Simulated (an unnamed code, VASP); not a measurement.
**GaN: VASP beside the unnamed code**

Contents of POSCAR:

```
GaN
1.0
    0.5481887746      2.5537574621      2.5537574621
    2.5537574621      0.5481887746      2.5537574621
    2.5537574621      2.5537574621      0.5481887746
Ga N
1 1
Direct
    0.0000000000      0.0000000000      0.0000000000
    0.7500000000      0.7500000000      0.7500000000
```

Contents of INCAR.step1:

```
SYSTEM = GaN
PREC = Accurate ; ENCUT = 520
ISMEAR = 0 ; SIGMA = 0.05
LREAL = .False. ; LASPH = .True.
NELM = 100 ; NBANDS = 16
GGA = PE ; ALGO = Normal
EDIFF = 1E-4 ; LWAVE = .True.
LCHARG = .False.
```

Contents of INCAR.step2:

```
SYSTEM = GaN
PREC = Accurate ; ENCUT = 520
EDIFF = 1E-7 ; ISMEAR = 0
SIGMA = 0.05 ; LREAL = .False.
LASPH = .True. ; NELM = 100
ALGO = Normal ; ISIF = 2
LWAVE = .False. ; LCHARG = .True.
METAGGA = R2SCAN ; LMIXTAU = .True.
LELF = .True. ; LVHAR = .True.
NBANDS = 16 ; ISTART = 1
```

The input KPOINTS:

```
regular mesh
0
Gamma
  12 12 12
  0 0 0
```

Input for the unnamed code:

```yaml
crystal:
  lattice:
    - [0.5481887746, 2.5537574621, 2.5537574621]
    - [2.5537574621, 0.5481887746, 2.5537574621]
    - [2.5537574621, 2.5537574621, 0.5481887746]
  atoms:
    - { symbol: Ga, position: [0.0, 0.0, 0.0] }
    - { symbol: "N", position: [0.75, 0.75, 0.75] }
basis:
  ecutwfc: 500
kpoints:
  mp_grid: { grid: [12, 12, 12] }
hamiltonian:
  xc: r2scan
scf:
  occupations: { method: gaussian, width: 0.05 }
output:
  forces: true
  stress: true
  eigenvalues: true
```

Alike in both runs: task single point; functional r2SCAN; k mesh 12 × 12 × 12; occupations gaussian, width 0.05 eV; no spin polarisation.

|  | VASP | unnamed code |
| --- | --- | --- |
| version | VASP 6.6.1 | unnamed code |
| potentials or method | VASP PAW PBE potentials, release 64 (Ga_d, N), cutoff 520 eV | scalar-relativistic, plane waves, PAW |
| valence electrons in the cell | 18 | 18 |

|  | VASP | unnamed code | unnamed code less VASP |
| --- | --- | --- | --- |
| gap on the k mesh at the Fermi level (eV) | none | none | - |
| rms of the force components (eV/Å) | 0.188 | 0.112 | -0.0757 |

VASP's potentials were made for PBE, not for r2SCAN. Atom by atom the forces differ by 0.076 eV/Å (rms over components). A gap of «none» marks a metal or a gap that the smearing closes. With one functional, cell and mesh, what is left measures potentials, basis and numerics.

How long it took:

- unnamed code: 16 s of wall time on 1 thread of an Intel Xeon Platinum 8259CL (Skylake/Cascade Lake), started by `dft run input.yaml --threads 1 --pin off --max-ram 2560MiB --backend cpu --events-out ev --progress --plain --runs-dir out`.

Each time is that of a single run on a shared host, so it is rough. A run may also have computed things that aren't shown. The unnamed code was a development build. These times show the scale of the cost.
